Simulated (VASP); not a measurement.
# Be2WN3: relaxation of cell and atoms with PBE

Be2WN3:

```xyz
6
Lattice="2.2146 -3.7106 0.0000 2.2146 3.7106 0.0000 0.0000 0.0000 3.4779" Properties=species:S:1:pos:R:3 pbc="T T T"
Be    1.1073    1.8553    1.7390
Be    1.1073   -1.8553    1.7390
W     2.2146    0.0000    0.0000
N     2.2146    2.5223    0.0000
N     2.2146   -2.5223    0.0000
N     0.0000    0.0000    1.7390
```

The cell was generated, and may not be a known phase.

| Quantity | Value |
| --- | --- |
| Program | VASP 6.6.1 |
| Task | relaxation of cell and atoms |
| Functional | PBE |
| Potentials or basis | VASP PAW PBE potentials, release 64 (Be, W_sv, N) |
| Cutoff | 600 eV |
| k mesh | 3 × 3 × 4 |
| Occupations | gaussian, width 0.15 eV |
| Spin | no spin polarisation |
| Dipole correction | no |
| Further INCAR settings | ALGO = Normal; EDIFF = 1e-07; IBRION = 2; EDIFFG = -0.08; NSW = 36; ISIF = 3 |

```
Relaxed volume                        : 8.65 Å³/atom
Relaxed cell                          : a = 3.680 Å, b = 3.680 Å, c = 4.280 Å, α = 90.00°, β = 90.00°, γ = 116.53°
Space group after relaxing (to 0.1 Å) : Cmmm (No. 65)
Energy gained by relaxing             : 481.6 meV/atom
Ionic steps                           : 21
Pressure after relaxing               : 0.1 GPa
Largest force after relaxing          : 0.043 eV/Å
Band gap on the k mesh                : zero (an odd number of electrons rules out a gap without spin polarisation)
```

Forces on the atoms (eV/Å):
```
Be   0.000  0.000  0.000
Be   0.000  0.000  0.000
W    0.000  0.000  0.000
N    0.000 -0.043  0.000
N    0.000  0.043  0.000
N    0.000  0.000  0.000
```

Stress tensor (GPa, compression positive):
```
 0.73  0.00  0.00
 0.00  0.00  0.00
 0.00  0.00 -0.37
```

Step by step:
```tsv
step	energy change (eV)	largest force (eV/Å)	pressure (GPa)	volume (Å³)
1	0.0000	2.2436	-26.86	57.16
2	-1.3566	1.4193	18.47	44.90
3	-1.4173	1.7070	7.75	46.58
4	-1.7410	0.0581	7.76	46.93
5	-1.7732	0.5238	8.90	47.04
6	-2.1592	0.9328	-3.06	50.32
7	-2.2266	1.1972	-6.71	51.88
8	-2.5099	1.8652	-1.08	51.71
9	-2.4748	2.6618	13.49	51.11
10	-2.5948	2.4865	4.52	51.50
11	-2.7416	1.7432	3.89	51.74
12	-2.8220	0.7504	3.85	52.05
13	-2.8245	0.7000	3.85	52.09
14	-2.8254	0.5939	4.06	52.17
15	-2.8259	0.6605	3.92	52.14
16	-2.8566	0.3150	1.03	52.43
17	-2.8709	0.2843	-3.98	52.97
18	-2.8726	0.1613	-2.78	52.83
19	-2.8795	0.2290	-2.23	52.60
20	-2.8867	0.2169	-1.16	52.12
21	-2.8896	0.0432	0.12	51.87
```

Final structure:
```
Be W N
1.0
     1.93578   -3.13022    0.00000
     1.93578    3.13022    0.00000
     0.00000    0.00000    4.28029
Be W N
2 1 3
Direct
  0.00000 0.50000 0.50000
  0.50000 0.00000 0.50000
  0.50000 0.50000 0.00000
  0.17520 0.82480 0.00000
  0.82480 0.17520 0.00000
  0.00000 0.00000 0.50000
```

Levels at points of the mesh, in eV from the Fermi level:
| k point | band 13 | band 14 | band 15 | band 16 | band 17 | band 18 | band 19 | band 20 |
| --- | --- | --- | --- | --- | --- | --- | --- | --- |
| (0.00, 0.00, 0.00) | -2.98 | -1.61 | -1.06 | -0.16 | 0.28 | 0.28 | 0.62 | 1.66 |
| (0.00, 0.00, 0.50) | -3.60 | -2.53 | -0.30 | 0.20 | 0.70 | 0.88 | 1.27 | 1.37 |

Wall time 3.7 min on 1 thread of Intel Xeon 8481C, on a shared host, peak memory 0.21 GiB.

Caveat: the k points lie up to 0.64 Å⁻¹ apart in the final cell, too coarse for converged energies and pressures of a metal; a cell axis changed by over 15 % at a fixed basis, so the end point is rough; spin-orbit coupling is left out, which moves the levels of the heavy elements; an odd number of electrons without spin polarisation forces a metal; a magnetic or distorted state may lie lower; the relaxation stopped at a loose force limit of 0.08 eV/Å, so its end isn't a converged minimum.
